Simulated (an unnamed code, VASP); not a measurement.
Sb: VASP beside the unnamed code

The input INCAR:

```
SYSTEM = Sb
ALGO     = Normal         ! electronic algorithm
EDIFF    = 1E-6           ! SCF threshold, eV
EDIFFG   = -0.01          ! ionic threshold
ENCUT    = 600            ! plane-wave cutoff, eV
GGA      = CA             ! functional
IBRION   = 2              ! ionic algorithm
ISIF     = 3              ! what is computed and relaxed
ISMEAR   = -1             ! smearing method
LASPH    = .TRUE.         ! aspherical terms in the spheres
LCHARG   = .FALSE.        ! write CHGCAR
LREAL    = .FALSE.        ! projectors in reciprocal space
LWAVE    = .FALSE.        ! write WAVECAR
NELM     = 100            ! most SCF steps
NSW      = 80             ! ionic steps
PREC     = Accurate       ! precision mode
SIGMA    = 0.1            ! smearing width, eV
```

Contents of KPOINTS:

```
k-points
0
G
  11 11 3
  0 0 0
```

The input POSCAR:

```
Sb
1.0
    3.3749600568      0.0000000000      0.0000000000
   -1.6874800284      2.9228011460      0.0000000000
    0.0000000000      0.0000000000     11.0226195456
Sb
4
Direct
    0.0000000000      0.0000000000      0.0000000000
    0.0000000000      0.0000000000      0.5000000000
    0.3333333333      0.6666666667      0.2500000000
    0.6666666667      0.3333333333      0.7500000000
```

Input for the unnamed code:

```yaml
crystal:
  lattice:
    - [3.3749600568, 0.0, 0.0]
    - [-1.6874800284, 2.922801146, 0.0]
    - [0.0, 0.0, 11.0226195456]
  atoms:
    - { symbol: Sb, position: [0.0, 0.0, 0.0] }
    - { symbol: Sb, position: [0.0, 0.0, 0.5] }
    - { symbol: Sb, position: [0.3333333333, 0.6666666667, 0.25] }
    - { symbol: Sb, position: [0.6666666667, 0.3333333333, 0.75] }
hamiltonian:
  xc: lda
  pseudopotentials:
    kind: paw
    paw:
      Sb: "pseudopotentials/Sb.paw"
basis:
  ecutwfc: 420
  fft_grid_basis: typed
kpoints:
  mp_grid: { grid: [11, 11, 3], shift: [0, 0, 0] }
magnetization:
  spin_polarized: false
scf:
  occupations: { method: fermi_dirac, width: 0.1 }
relax:
  max_steps: 60
  f_tol: 0.01
  cell: {}
```

Alike in both runs: task relaxation of cell and atoms; functional LDA; k mesh 11 × 11 × 3; occupations fermi-dirac, width 0.1 eV; no spin polarisation.

```csv
,VASP,unnamed code
version,VASP 6.6.1,unnamed code
potentials or method,"VASP PAW LDA potentials, release 64 (Sb), cutoff 600 eV","plane waves (420 eV) with PAW, scalar-relativistic"
valence electrons in the cell,20,60
```

```tsv
	VASP	unnamed code	unnamed code less VASP
relaxed volume (Å³/atom)	25.72	25.67	-0.044
relaxed cell length with the largest relative difference (Å)	11.085	11.078	-0.0073
```

LDA's correlation is that of Perdew and Zunger in VASP and of Perdew and Wang (1992) in the unnamed code. VASP's potentials hold 20 valence electrons a cell and the unnamed code's 60, so a difference there can come from the potentials and not from the codes.

Neither program's run includes spin-orbit coupling.

Time and hardware:

|  | VASP | unnamed code |
| --- | --- | --- |
| wall time | not given | 14 s |
| run on | 1 core | 2 threads |
| processor | AMD EPYC 7R13 (Zen 3) | Arm Neoverse V1 |
| launch command | `mpirun -np 1 vasp_std > vasp.out` | `dft run input.yaml --threads 2 --pin off --max-ram 5120MiB --backend cpu --events-out ev --progress --plain --runs-dir out` |

Each run was timed once on a shared host, so it is rough. The unnamed code's time covers its whole relaxation, of 6 steps. The unnamed code was a development build.
